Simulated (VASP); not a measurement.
# BaTe (P4/mmm) in VASP: further runs, part 2 of 2

VASP 6.6.1. The steps go on from the part before.

## (4) Single point, PBEsol (strain -0.080 along x and y, +0.080 along z)

INCAR reads:

```
PREC = Accurate
ENCUT = 520
EDIFF = 1E-7
ISMEAR = 0
SIGMA = 0.05
LREAL = False
LASPH = True
NELM = 60
ALGO = Normal
ISIF = 2
LWAVE = False
LCHARG = True
GGA = PS
LELF = True
LVHAR = True
NBANDS = 15
```

KPOINTS reads:

```
Automatic mesh
0
Gamma
  6 6 6
```

POSCAR reads:

```
BaTe
1.0
    3.9214687200      0.0000000000      0.0000000000
    0.0000000000      3.9214687200      0.0000000000
    0.0000000000      0.0000000000      4.6034632800
Ba Te
1 1
Direct
    0.0000000000      0.0000000000      0.0000000000
    0.5000000000      0.5000000000      0.5000000000
```

Potentials or basis: VASP PAW PBE potentials, release 64 (Ba_sv, Te).

On the command line:

```console
$ cat potpaw_PBE.64/Ba_sv/POTCAR potpaw_PBE.64/Te/POTCAR > POTCAR
$ mpirun -np 1 vasp_std > vasp.out
```

OUTCAR:

```text
PREC = Accurate
   ENCUT = 520
   EDIFF = 1E-7
   ISMEAR = 0
   LREAL = False
   LASPH = True
   NELM = 60
   ISIF = 2
   GGA = PS

 ion  position               nearest neighbor table
   1  0.000  0.000  0.000-   2 3.60   2 3.60   2 3.60   2 3.60   2 3.60   2 3.60   2 3.60   2 3.60

   2  0.500  0.500  0.500-   1 3.60   1 3.60   1 3.60   1 3.60   1 3.60   1 3.60   1 3.60   1 3.60

  LATTYP: Found a simple tetragonal cell.
 ALAT       =     3.9214687200
 C/A-ratio  =     1.1739130435

  Lattice vectors:

 A1 = (   3.9214687200,   0.0000000000,   0.0000000000)
 A2 = (   0.0000000000,   3.9214687200,   0.0000000000)
 A3 = (   0.0000000000,   0.0000000000,   4.6034632800)

Analysis of symmetry for initial positions (statically):
=====================================================================
 Subroutine PRICEL returns:
 Original cell was already a primitive cell.

 Routine SETGRP: Setting up the symmetry group for a
 simple tetragonal supercell.

 Subroutine GETGRP returns: Found 16 space group operations
 (whereof 16 operations were pure point group operations)
 out of a pool of 16 trial point group operations.

The static configuration has the point symmetry D_4h.

Analysis of symmetry for dynamics (positions and initial velocities):
=====================================================================
 Subroutine PRICEL returns:
 Original cell was already a primitive cell.

 Routine SETGRP: Setting up the symmetry group for a
 simple tetragonal supercell.

 Subroutine GETGRP returns: Found 16 space group operations
 (whereof 16 operations were pure point group operations)
 out of a pool of 16 trial point group operations.

The dynamic configuration has the point symmetry D_4h.

 Subroutine INISYM returns: Found 16 space group operations
 (whereof 16 operations are pure point group operations),
 and found     1 'primitive' translations

----------------------------------------------------------------------------------------

                                     Primitive cell

  volume of cell :      70.7917

  direct lattice vectors                    reciprocal lattice vectors
     3.921468720  0.000000000  0.000000000     0.255006497  0.000000000  0.000000000
     0.000000000  3.921468720  0.000000000     0.000000000  0.255006497  0.000000000
     0.000000000  0.000000000  4.603463280     0.000000000  0.000000000  0.217227756

  length of vectors
     3.921468720  3.921468720  4.603463280     0.255006497  0.255006497  0.217227756

  position of ions in fractional coordinates (direct lattice)
     0.000000000  0.000000000  0.000000000
     0.500000000  0.500000000  0.500000000

  ion indices of the primitive-cell ions
   primitive index   ion index
                 1           1
                 2           2

----------------------------------------------------------------------------------------

 KPOINTS: Automatic mesh

Automatic generation of k-mesh.
 Grid dimensions read from file:
 generate k-points for:    6    6    6

 Generating k-lattice:

[... 41 lines left out ...]
  0.500000  0.000000  0.333333      4.000000
 [... further k-points ...]
   k-points           NKPTS =     40   k-points in BZ     NKDIM =     40   number of bands    NBANDS=     15
   number of dos      NEDOS =    301   number of ions     NIONS =      2
   total plane-waves  NPLWV =  32400
   dimension x,y,z NGX =    30 NGY =   30 NGZ =   36
   dimension x,y,z NGXF=    60 NGYF=   60 NGZF=   72
   ions per type =               1   1
   NGX,Y,Z   is equivalent  to a cutoff of  12.72, 12.72, 13.00 a.u.
   NGXF,Y,Z  is equivalent  to a cutoff of  25.44, 25.44, 26.00 a.u.
 SYSTEM =  unknown system
   PREC   = accura    normal or accurate (medium, high low for compatibility)
   ISTART =      0    job   : 0-new  1-cont  2-samecut
   ICHARG =      2    charge: 1-file 2-atom 10-const
   ISPIN  =      1    spin polarized calculation?
   LNONCOLLINEAR =      F non collinear calculations
   LSORBIT =      F    spin-orbit coupling
   LASPH  =      T    aspherical Exc in radial PAW
   ENCUT  =  520.0 eV  38.22 Ry    6.18 a.u.   7.29  7.29  8.56*2*pi/ulx,y,z
   NELM   =     60;   NELMIN=  2; NELMDL= -5     # of ELM steps
   EDIFF  = 0.1E-06   stopping-criterion for ELM
   LREAL  =      F    real-space projection
   EDIFFG = 0.1E-05   stopping-criterion for IOM
   NSW    =      0    number of steps for IOM
   IBRION =     -1    ionic relax: 0-MD 1-quasi-New 2-CG
   NFREE  =      0    steps in history (QN), initial steepest desc. (CG)
   ISIF   =      2    stress and relaxation
   ISYM   =      2    0-nonsym 1-usesym 2-fastsym
   POTIM  = 0.5000    time-step for ionic-motion
   TEBEG  =    0.0;   TEEND  =   0.0 temperature during run
   PSTRESS=    0.0 pullay stress
   NELECT =      16.0000    total number of electrons
   NUPDOWN=      -1.0000    fix difference up-down
   EMIN   =  10.00;   EMAX   =-10.00  energy-range for DOS
   EFERMI =   0.00;   METHOD = LEGACY
   ISMEAR =     0;   SIGMA  =   0.05  broadening in eV -4-tet -1-fermi 0-gaus
   EFERMI_NEDOS =   21; number of points for ismear=-14 and -15
   IALGO  =     38    algorithm
   IMIX   =      4    mixing-type and parameters
     AMIX     =   0.40;   BMIX     =  1.00
     AMIX_MAG =   1.60;   BMIX_MAG =  1.00
  volume/ion in A,a.u.               =      35.40       238.86
  Fermi-wavevector in a.u.,A,eV,Ry     =   0.997212  1.884457 13.530061  0.994431
  Thomas-Fermi vector in A             =   2.129353
   LORBIT       =      0    0 simple, 1 ext, 2 COOP (PROOUT), +10 PAW based schemes
   GGA     = PS    functional components
   LHFCALC =     F    Hartree Fock is set to
   AEXX    =    0.0000 exact exchange contribution
   IVDW    =     0    specifies the selected vdW correction
   LEPSILON=     F    determine dielectric tensor
   LRPA    =     F    only Hartree local field effects (RPA)
 non-spin polarized calculation
 Gauss-broadening in eV      SIGMA  =   0.05
  energy-cutoff  :      520.00
  volume of cell :       70.79
 maximum number of plane-waves:      1953
 NGX is ok and might be reduce to    30

 number of electron      16.0000000 magnetization

 Free energy of the ion-electron system (eV)
  ---------------------------------------------------
  ext. energy  EPLUGINS =         0.00000000
  ---------------------------------------------------
  free energy    TOTEN  =        -8.63956382 eV

  energy without entropy =       -8.63899184  energy(sigma->0) =       -8.63927783

 E-fermi :   4.7996     XC(G=0):  -9.3196

 val. band max:        4.7386411491   @ k =   0.5000   0.0000   0.3333
 cond. band min:       4.8191198877   @ k =   0.1667   0.0000   0.0000
 fundamental gap:      0.0804787385
 Fermi energy:         4.7996417080

 k-point     1 :       0.0000    0.0000    0.0000
  band No.  band energies     occupation
      1     -23.6766      2.00000
      2      -8.7578      2.00000
      3      -8.5742      2.00000
      4      -8.5742      2.00000
      5      -6.3137      2.00000
      6       3.2331      2.00000
      7       4.5084      2.00000
      8       4.5827      2.00000
      9       4.5827      2.00000
     10       4.8894      0.01113
     11       7.3768      0.00000
     12       8.8551      0.00000
     13       8.8551      0.00000
     14       9.8977      0.00000
[... 401 lines left out ...]
      2      -9.4333      2.00000
      3      -8.8126      2.00000
      4      -8.4693      2.00000
      5      -5.5862      2.00000
      6       1.5290      2.00000
      7       2.4665      2.00000
      8       4.7386      1.91554
      9       5.3711      0.00000
     10       7.7328      0.00000
     11       7.9544      0.00000
     12       8.3813      0.00000
     13       9.1498      0.00000
     14      11.1171      0.00000
     15      12.0575      0.00000

 [... further k-points ...]

------------------------ aborting loop because EDIFF is reached ----------------------------------------

  FORCE on cell =-STRESS in cart. coord.  units (eV):
  Direction    XX          YY          ZZ          XY          YZ          ZX
  --------------------------------------------------------------------------------------
  -------------------------------------------------------------------------------------
  Total        2.2305772      2.2305772     -2.9409461      0.0000000      0.0000000      0.0000000
  in kB       50.4830567     50.4830567    -66.5603274      0.0000000      0.0000000      0.0000000
  external PRESSURE =      11.4685954 kB  Pullay stress =       0.0000000 kB

 VOLUME and BASIS-vectors are now :
 -----------------------------------------------------------------------------
  energy-cutoff  :      520.00
  volume of cell :       70.79
      direct lattice vectors                 reciprocal lattice vectors
     3.921468720  0.000000000  0.000000000     0.255006497  0.000000000  0.000000000
     0.000000000  3.921468720  0.000000000     0.000000000  0.255006497  0.000000000
     0.000000000  0.000000000  4.603463280     0.000000000  0.000000000  0.217227756

 POSITION                                       TOTAL-FORCE (eV/Angst)
 -----------------------------------------------------------------------------------
      0.00000      0.00000      0.00000         0.000000      0.000000      0.000000
      1.96073      1.96073      2.30173         0.000000      0.000000      0.000000
 -----------------------------------------------------------------------------------
    total drift:                                0.000000     -0.000000     -0.000000

  FREE ENERGIE OF THE ION-ELECTRON SYSTEM (eV)
  ---------------------------------------------------
  free  energy   TOTEN  =        -8.6395638238 eV

  energy  without entropy=       -8.6389918447  energy(sigma->0) =       -8.63927783
```

Wall time 31 s (1 thread of Intel Xeon Platinum 8488C (Sapphire Rapids), shared host); peak memory 0.19 GiB.

Results:

| Quantity | Value |
| --- | --- |
| Free energy | -8.6396 eV |
| Pressure | 1.1 GPa |
| Band gap on the k mesh | zero (bands 8 and 9 overlap by 0.42 eV) |

Levels at points of the mesh, in eV from the Fermi level:
| k point | band 5 | band 6 | band 7 | band 8 | band 9 | band 10 | band 11 | band 12 |
| --- | --- | --- | --- | --- | --- | --- | --- | --- |
| (0.00, 0.00, 0.00) | -11.11 | -1.57 | -0.29 | -0.22 | -0.22 | 0.09 | 2.58 | 4.06 |
| (0.50, 0.00, 0.00) | -10.05 | -4.15 | -2.37 | -0.58 | 0.96 | 3.87 | 4.69 | 4.85 |
| (0.50, 0.50, 0.00) | -10.12 | -2.62 | -2.62 | -1.04 | 0.80 | 0.90 | 1.57 | 1.57 |
| (0.00, 0.00, 0.50) | -10.20 | -4.17 | -0.88 | -0.88 | 0.54 | 3.20 | 4.63 | 4.92 |
| (0.50, 0.00, 0.50) | -10.50 | -2.88 | -2.31 | 0.20 | 0.20 | 2.59 | 2.62 | 3.34 |
| (0.50, 0.50, 0.50) | -9.86 | -3.66 | -3.66 | -3.61 | 4.05 | 4.86 | 4.86 | 5.45 |

Caveat: the cell differs from its parent crystal (strain -0.080 along x and y, +0.080 along z); the stress differs along the axes, from -7 to 5 GPa; semilocal functionals underestimate gaps, and a narrow one can read as zero; the PAW data sets were made with another functional, which shifts forces and pressure a little; spin-orbit coupling is left out, which moves the levels of the heavy elements.

## (5) Single point, PBEsol (strain +0.000 along x and y, -0.080 along z)

INCAR reads:

```
SYSTEM = BaTe
ALGO     = Normal         ! electronic algorithm
EDIFF    = 1E-6           ! SCF threshold, eV
ENCUT    = 520            ! plane-wave cutoff, eV
GGA      = PS             ! functional
ISIF     = 2              ! what is computed and relaxed
ISMEAR   = 0              ! smearing method
LASPH    = .TRUE.         ! aspherical terms in the spheres
LCHARG   = .FALSE.        ! write CHGCAR
LREAL    = .FALSE.        ! projectors in reciprocal space
LWAVE    = .FALSE.        ! write WAVECAR
NBANDS   = 15             ! bands
NELM     = 100            ! most SCF steps
PREC     = Accurate       ! precision mode
SIGMA    = 0.05           ! smearing width, eV
```

KPOINTS reads:

```
k-points
0
G
  6 6 6
  0 0 0
```

POSCAR reads:

```
BaTe
1.0
    4.2624660000      0.0000000000      0.0000000000
    0.0000000000      4.2624660000      0.0000000000
    0.0000000000      0.0000000000      3.9214687200
Ba Te
1 1
Direct
    0.0000000000      0.0000000000      0.0000000000
    0.5000000000      0.5000000000      0.5000000000
```

On the command line:

```console
$ cat potpaw_PBE.64/Ba_sv/POTCAR potpaw_PBE.64/Te/POTCAR > POTCAR
$ mpirun -np 1 vasp_std > vasp.out
```

It took 16 s on 1 thread of Intel Xeon Platinum 8488C (Sapphire Rapids), shared host; peak memory 0.2 GiB.

The run converged. Its results:

```yaml
Free_energy: -8.8447 eV
Pressure: 1.1 GPa
Band_gap_on_the_k_mesh: zero (bands 8 and 9 overlap by 0.10 eV)
```

Stress tensor (GPa, compression positive):
```
-1.08  0.00  0.00
 0.00 -1.08  0.00
 0.00  0.00  5.35
```

Levels at points of the mesh, in eV from the Fermi level:
```tsv
k point	band 4	band 5	band 6	band 7	band 8	band 9	band 10	band 11	band 12	band 13
(0.00, 0.00, 0.00)	-13.35	-11.14	-1.07	-1.07	-0.25	-0.03	0.03	2.30	3.83	4.53
(0.50, 0.00, 0.00)	-13.30	-10.17	-4.18	-1.82	-0.80	0.77	4.10	4.44	4.88	5.06
(0.50, 0.50, 0.00)	-13.26	-10.63	-2.62	-2.62	0.08	0.15	2.74	2.99	2.99	5.74
(0.00, 0.00, 0.50)	-13.36	-10.06	-4.19	-1.63	-1.63	1.14	4.14	4.49	4.94	4.94
(0.50, 0.00, 0.50)	-13.32	-10.39	-2.82	-2.46	-0.63	0.47	1.76	1.96	2.36	6.01
(0.50, 0.50, 0.50)	-13.69	-9.99	-3.78	-3.68	-3.68	4.33	4.33	4.87	6.05	6.10
```

Caveat: the cell differs from its parent crystal (strain +0.000 along x and y, -0.080 along z); the stress differs along the axes, from -1 to 5 GPa; semilocal functionals underestimate gaps, and a narrow one can read as zero; the PAW data sets were made with another functional, which shifts forces and pressure a little; spin-orbit coupling is left out, which moves the levels of the heavy elements.

## (6) The runs side by side

```tsv
cell	gap on the mesh (eV)	pressure (GPa)
a = 3.921, b = 3.921, c = 4.262 Å, 2 atoms	none	5.0
a = 3.921, b = 3.921, c = 4.433 Å, 2 atoms	none	2.9
a = 3.921, b = 3.921, c = 4.603 Å, 2 atoms	none	1.1
a = 4.262, b = 4.262, c = 3.921 Å, 2 atoms	none	1.1
```

Alike in all rows: task single point; level PBEsol; potentials or basis VASP PAW PBE potentials, release 64 (Ba_sv, Te); no spin polarisation; k mesh 6 × 6 × 6; cutoff (eV) 520; smearing gaussian 0.05 eV.

Caveats: semilocal functionals underestimate gaps, and a narrow one can read as zero; the PAW data sets were made with another functional, which shifts forces and pressure a little; spin-orbit coupling is left out, which moves the levels of the heavy elements; the stress differs along the axes, from 1 to 7 GPa (at least some runs); the stress differs along the axes, from -3 to 6 GPa (at least some runs); the stress differs along the axes, from -7 to 5 GPa (at least some runs); the stress differs along the axes, from -1 to 5 GPa (at least some runs).

Total energies depend on the potentials used, so only differences within one code and one set of settings carry meaning.

The gap in the log of VASP goes by the Fermi energy; the results here count the filled bands.